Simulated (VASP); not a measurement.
# BP in VASP: further runs

BP is run at these levels: HSE06; tasks: single point.

Program: VASP 6.6.1. These are calculated values, not measurements. Logs are shortened: lines on timing, memory, paths and dates and some standing lists are left out, and cuts for length are marked.

## Step 1: The cell of the first run

It takes space group R3m (No. 160, trigonal). Conventional cell: a = 3.208 Å, b = 3.208 Å, c = 8.251 Å, α = 90.00°, β = 90.00°, γ = 120.00°. B (site symmetry 3m) has 4 P at 1.98 to 2.05 Å within 2.6 Å. Within 2.6 Å of P (site symmetry 3m) lie 4 B at 1.98 to 2.05 Å.

## Step 2: Single point, HSE06 (strain along [111] +5.0%)

Input file POSCAR:

```
BP
1.0
    0.0756105228      2.3439262068      2.3439262068
    2.3439262068      0.0756105228      2.3439262068
    2.3439262068      2.3439262068      0.0756105228
B P
1 1
Direct
    0.0007084721      0.0007084721      0.0007084721
    0.2492915279      0.2492915279      0.2492915279
```

Input file INCAR.step1:

```
ALGO = Normal ; EDIFF = 1E-5
ENCUT = 520 ; GGA = PE
ISIF = 2 ; ISMEAR = 0
LASPH = T ; LREAL = F
LWAVE = T ; NBANDS = 11
NELM = 60 ; PREC = Accurate
SIGMA = 0.01
```

Input file INCAR.step2:

```
ALGO = Normal ; EDIFF = 1E-6
ENCUT = 520 ; GGA = PE
HFSCREEN = 0.2079 ; ISIF = 2
ISMEAR = 0 ; ISTART = 1
LASPH = T ; LCHARG = T
LELF = T ; LHFCALC = T
LREAL = F ; LVHAR = T
LWAVE = F ; NBANDS = 11
NELM = 60 ; PREC = Accurate
PRECFOCK = Normal ; SIGMA = 0.01
```

Input file KPOINTS:

```
k-points
0
Gamma
  6 6 6
```

Potentials or basis: VASP PAW PBE potentials, release 64 (B, P).

Started as:

```sh
$ cat potpaw_PBE.64/B/POTCAR potpaw_PBE.64/P/POTCAR > POTCAR
$ cp INCAR.step1 INCAR
$ mpirun -np 1 vasp_std > vasp.out
$ cp INCAR.step2 INCAR
$ mpirun -np 1 vasp_std > vasp.out
```

OUTCAR:

```text
EDIFF = 1E-6
   ENCUT = 520
   GGA = PE
   HFSCREEN = 0.2079
   ISIF = 2
   ISMEAR = 0
   ISTART = 1
   LASPH = T
   LHFCALC = T
   LREAL = F
   NELM = 60
   PREC = Accurate
   PRECFOCK = Normal

 ion  position               nearest neighbor table
   1  0.001  0.001  0.001-   2 1.98   2 1.98   2 1.98   2 2.05
   2  0.249  0.249  0.249-   1 1.98   1 1.98   1 1.98   1 2.05

  LATTYP: Found a trigonal (rhomboedric) cell.
 ALAT       =     3.3156744528
 COS(alpha) =     0.5319812793

  Lattice vectors:

 A1 = (   0.0756105228,   2.3439262068,   2.3439262068)
 A2 = (   2.3439262068,   0.0756105228,   2.3439262068)
 A3 = (   2.3439262068,   2.3439262068,   0.0756105228)

Analysis of symmetry for initial positions (statically):
=====================================================================
 Subroutine PRICEL returns:
 Original cell was already a primitive cell.

 Routine SETGRP: Setting up the symmetry group for a
 trigonal (rhombohedral) supercell.

 Subroutine GETGRP returns: Found  6 space group operations
 (whereof  6 operations were pure point group operations)
 out of a pool of 12 trial point group operations.

The static configuration has the point symmetry C_3v.

Analysis of symmetry for dynamics (positions and initial velocities):
=====================================================================
 Subroutine PRICEL returns:
 Original cell was already a primitive cell.

 Routine SETGRP: Setting up the symmetry group for a
 trigonal (rhombohedral) supercell.

 Subroutine GETGRP returns: Found  6 space group operations
 (whereof  6 operations were pure point group operations)
 out of a pool of 12 trial point group operations.

The dynamic configuration has the point symmetry C_3v.

 Subroutine INISYM returns: Found  6 space group operations
 (whereof  6 operations are pure point group operations),
 and found     1 'primitive' translations

----------------------------------------------------------------------------------------

                                     Primitive cell

  volume of cell :      24.5092

  direct lattice vectors                    reciprocal lattice vectors
     0.075610523  2.343926207  2.343926207    -0.223926727  0.216929017  0.216929017
     2.343926207  0.075610523  2.343926207     0.216929017 -0.223926727  0.216929017
     2.343926207  2.343926207  0.075610523     0.216929017  0.216929017 -0.223926727

  length of vectors
     3.315674453  3.315674453  3.315674453     0.379815187  0.379815187  0.379815187

  position of ions in fractional coordinates (direct lattice)
     0.000708472  0.000708472  0.000708472
     0.249291528  0.249291528  0.249291528

  ion indices of the primitive-cell ions
   primitive index   ion index
                 1           1
                 2           2

----------------------------------------------------------------------------------------

 KPOINTS: k-points

Automatic generation of k-mesh.
 Grid dimensions read from file:
 generate k-points for:    6    6    6

 Generating k-lattice:

  Cartesian coordinates                     Fractional coordinates (reciprocal lattice)
    -0.037321121  0.036154836  0.036154836     0.166666667  0.000000000  0.000000000
     0.036154836 -0.037321121  0.036154836     0.000000000  0.166666667  0.000000000
     0.036154836  0.036154836 -0.037321121     0.000000000  0.000000000  0.166666667

  Length of vectors
     0.063302531  0.063302531  0.063302531

  Shift w.r.t. Gamma in fractional coordinates (k-lattice)
     0.000000000  0.000000000  0.000000000

 Subroutine IBZKPT returns following result:
 ===========================================

 Found     32 irreducible k-points:

 Following reciprocal coordinates:
            Coordinates               Weight
  0.000000  0.000000  0.000000      1.000000
  0.166667 -0.000000 -0.000000      6.000000
  0.333333  0.000000  0.000000      6.000000
  0.500000  0.000000  0.000000      3.000000
  0.166667  0.166667  0.000000      6.000000
  0.333333  0.166667  0.000000     12.000000
[... 16 lines left out ...]
  0.500000  0.500000  0.166667      6.000000
 -0.333333  0.500000  0.166667     12.000000
 [... further k-points ...]
   k-points           NKPTS =     32   k-points in BZ     NKDIM =    216   number of bands    NBANDS=     11
   number of dos      NEDOS =    301   number of ions     NIONS =      2
   total plane-waves  NPLWV =  21952
   dimension x,y,z NGX =    28 NGY =   28 NGZ =   28
   dimension x,y,z NGXF=    56 NGYF=   56 NGZF=   56
   ions per type =               1   1
   NGX,Y,Z   is equivalent  to a cutoff of  14.04, 14.04, 14.04 a.u.
   NGXF,Y,Z  is equivalent  to a cutoff of  28.08, 28.08, 28.08 a.u.
 SYSTEM =  unknown system
   PREC   = accura    normal or accurate (medium, high low for compatibility)
   ISTART =      1    job   : 0-new  1-cont  2-samecut
   ICHARG =      0    charge: 1-file 2-atom 10-const
   ISPIN  =      1    spin polarized calculation?
   LNONCOLLINEAR =      F non collinear calculations
   LSORBIT =      F    spin-orbit coupling
   LASPH  =      T    aspherical Exc in radial PAW
   ENCUT  =  520.0 eV  38.22 Ry    6.18 a.u.   6.16  6.16  6.16*2*pi/ulx,y,z
   NELM   =     60;   NELMIN=  2; NELMDL=  0     # of ELM steps
   EDIFF  = 0.1E-05   stopping-criterion for ELM
   LREAL  =      F    real-space projection
   EDIFFG = 0.1E-04   stopping-criterion for IOM
   NSW    =      0    number of steps for IOM
   IBRION =     -1    ionic relax: 0-MD 1-quasi-New 2-CG
   NFREE  =      0    steps in history (QN), initial steepest desc. (CG)
   ISIF   =      2    stress and relaxation
   ISYM   =      3    0-nonsym 1-usesym 2-fastsym
   POTIM  = 0.5000    time-step for ionic-motion
   TEBEG  =    0.0;   TEEND  =   0.0 temperature during run
   PSTRESS=    0.0 pullay stress
   NELECT =       8.0000    total number of electrons
   NUPDOWN=      -1.0000    fix difference up-down
   EMIN   =  10.00;   EMAX   =-10.00  energy-range for DOS
   EFERMI =   0.00;   METHOD = LEGACY
   ISMEAR =     0;   SIGMA  =   0.01  broadening in eV -4-tet -1-fermi 0-gaus
   EFERMI_NEDOS =   21; number of points for ismear=-14 and -15
   IALGO  =     38    algorithm
   IMIX   =      1    mixing-type and parameters
     AMIX     =   0.40;   BMIX     =  1.00
     AMIX_MAG =   1.60;   BMIX_MAG =  1.00
  volume/ion in A,a.u.               =      12.25        82.70
  Fermi-wavevector in a.u.,A,eV,Ry     =   1.127184  2.130069 17.286804  1.270544
  Thomas-Fermi vector in A             =   2.263869
   LORBIT       =      0    0 simple, 1 ext, 2 COOP (PROOUT), +10 PAW based schemes
   GGA     = PE    functional components
   LHFCALC =     T    Hartree Fock is set to
   PRECFOCK=normal    Normal, Fast or Accurate (Low or Medium for compatibility)
   ENCUT4O =  -1.0   cutoff for four orbital integrals eV
   NKREDX  =     1    reduce k-point grid by
   NKREDY  =     1    reduce k-point grid by
   NKREDZ  =     1    reduce k-point grid by
   AEXX    =    0.2500 exact exchange contribution
   HFSCREEN=    0.2079 screening length (either q_TF or 0.3 A-1)
   HFSCREENC=   0.2079 screening length for correlation (either q_TF or 0.3 A-1)
   ENCUTFOCK=  -1.0 apply spherical cutoff to Coloumb kernel
   IVDW    =     0    specifies the selected vdW correction
   LEPSILON=     F    determine dielectric tensor
   LRPA    =     F    only Hartree local field effects (RPA)
 non-spin polarized calculation
 Gauss-broadening in eV      SIGMA  =   0.01
  energy-cutoff  :      520.00
  volume of cell :       24.51
 maximum number of plane-waves:       672
 NGX is ok and might be reduce to    28
  NGX = 20; NGY = 20; NGZ = 20

 number of electron       8.0000000 magnetization

 Free energy of the ion-electron system (eV)
  ---------------------------------------------------
  ext. energy  EPLUGINS =         0.00000000
  ---------------------------------------------------
  free energy    TOTEN  =       -14.73975098 eV

  energy without entropy =      -14.73975098  energy(sigma->0) =      -14.73975098

 E-fermi :   6.6695     XC(G=0):  -8.8496

 val. band max:        6.5509865953   @ k =   0.0000   0.0000   0.0000
 cond. band min:       8.4043625304   @ k =   0.5000   0.5000   0.0000
 fundamental gap:      1.8533759351
 Fermi energy:         6.6695111937

 k-point     1 :       0.0000    0.0000    0.0000
  band No.  band energies     occupation
      1     -10.1951      2.00000
      2       6.2457      2.00000
      3       6.5510      2.00000
      4       6.5510      2.00000
      5       9.9861      0.00000
      6      11.0284      0.00000
      7      11.0284      0.00000
      8      14.5301      0.00000
      9      18.7711      0.00000
     10      19.7743      0.00000
     11      19.7743      0.00000

 k-point     2 :       0.1667   -0.0000   -0.0000
  band No.  band energies     occupation
      1      -9.6550      2.00000
      2       3.5893      2.00000
      3       5.5855      2.00000
      4       5.8081      2.00000
      5      10.8260      0.00000
      6      11.4778      0.00000
      7      11.9903      0.00000
      8      16.0047      0.00000
      9      18.2487      0.00000
     10      18.6562      0.00000
     11      20.1199      0.00000

 k-point     3 :       0.3333    0.0000    0.0000
  band No.  band energies     occupation
      1      -8.1145      2.00000
      2      -0.6587      2.00000
      3       4.7583      2.00000
      4       4.8580      2.00000
      5      10.7599      0.00000
      6      11.9743      0.00000
      7      12.5292      0.00000
      8      17.4714      0.00000
      9      18.9489      0.00000
     10      19.9159      0.00000
     11      20.8687      0.00000
[... 267 lines left out ...]
 k-point    23 :       0.5000    0.5000    0.1667
  band No.  band energies     occupation
      1      -6.0239      2.00000
      2      -1.6368      2.00000
      3       0.8856      2.00000
      4       2.8385      2.00000
      5       9.4785      0.00000
      6      11.2510      0.00000
      7      17.7818      0.00000
      8      18.3099      0.00000
      9      20.9950      0.00000
     10      22.5123      0.00000
     11      24.7149      0.00000

 k-point    24 :      -0.3333    0.5000    0.1667
  band No.  band energies     occupation
      1      -4.8933      2.00000
      2      -2.4809      2.00000
      3       0.8875      2.00000
      4       1.1349      2.00000
      5      10.9820      0.00000
      6      11.9730      0.00000
      7      16.3575      0.00000
      8      17.5794      0.00000
      9      20.5549      0.00000
     10      23.7703      0.00000
     11      24.0047      0.00000

 [... further k-points ...]

------------------------ aborting loop because EDIFF is reached ----------------------------------------

  FORCE on cell =-STRESS in cart. coord.  units (eV):
  Direction    XX          YY          ZZ          XY          YZ          ZX
  --------------------------------------------------------------------------------------
  -------------------------------------------------------------------------------------
  Total       -1.3795748     -1.3795748     -1.3795748     -0.8813643     -0.8813643     -0.8813643
  in kB      -90.1832834    -90.1832834    -90.1832834    -57.6150922    -57.6150922    -57.6150922
  external PRESSURE =     -90.1832834 kB  Pullay stress =       0.0000000 kB

 VOLUME and BASIS-vectors are now :
 -----------------------------------------------------------------------------
  energy-cutoff  :      520.00
  volume of cell :       24.51
      direct lattice vectors                 reciprocal lattice vectors
     0.075610523  2.343926207  2.343926207    -0.223926727  0.216929017  0.216929017
     2.343926207  0.075610523  2.343926207     0.216929017 -0.223926727  0.216929017
     2.343926207  2.343926207  0.075610523     0.216929017  0.216929017 -0.223926727

 POSITION                                       TOTAL-FORCE (eV/Angst)
 -----------------------------------------------------------------------------------
      0.00337      0.00337      0.00337         0.007742      0.007742      0.007742
      1.18749      1.18749      1.18749        -0.007742     -0.007742     -0.007742
 -----------------------------------------------------------------------------------
    total drift:                               -0.000017     -0.000017     -0.000017

  FREE ENERGIE OF THE ION-ELECTRON SYSTEM (eV)
  ---------------------------------------------------
  free  energy   TOTEN  =       -14.7397509818 eV

  energy  without entropy=      -14.7397509818  energy(sigma->0) =      -14.73975098
```

Run time: 13 min. Hardware: 1 thread of Intel Xeon Platinum 8259CL at 2.50GHz (Skylake/Cascade Lake), shared host; peak memory 0.26 GiB.

What came out:

- Free energy: -14.7398 eV
- Pressure: -9.0 GPa
- Largest force: 0.013 eV/Å
- Band gap on the k mesh: 1.85 eV (least direct gap 3.44 eV)

Forces in eV/Å, atoms in the order of the input:
```
B    0.008  0.008  0.008
P   -0.008 -0.008 -0.008
```

Stress tensor (GPa, compression positive):
```
-9.02 -5.76 -5.76
-5.76 -9.02 -5.76
-5.76 -5.76 -9.02
```

Levels at points of the mesh, in eV from the valence-band top:
```csv
k point,band 1,band 2,band 3,band 4,band 5,band 6,band 7,band 8
"(0.00, 0.00, 0.00)",-16.75,-0.31,0.00,0.00,3.44,4.48,4.48,7.98
"(0.50, 0.00, 0.00)",-13.13,-9.74,-2.09,-2.05,4.04,5.29,5.81,10.98
"(0.50, 0.50, 0.00)",-11.62,-9.41,-4.66,-4.18,1.85,2.57,13.08,13.23
"(0.50, 0.50, 0.50)",-13.69,-9.72,-1.62,-1.62,5.03,5.84,5.84,11.43
```

Caveat: the cell differs from its parent crystal (strain along [111] +5.0%); the cell stands under tension; the PAW data sets were made with another functional, which shifts forces and pressure a little. A k mesh can miss the band edges.

(Continued in part 2 of 2.)
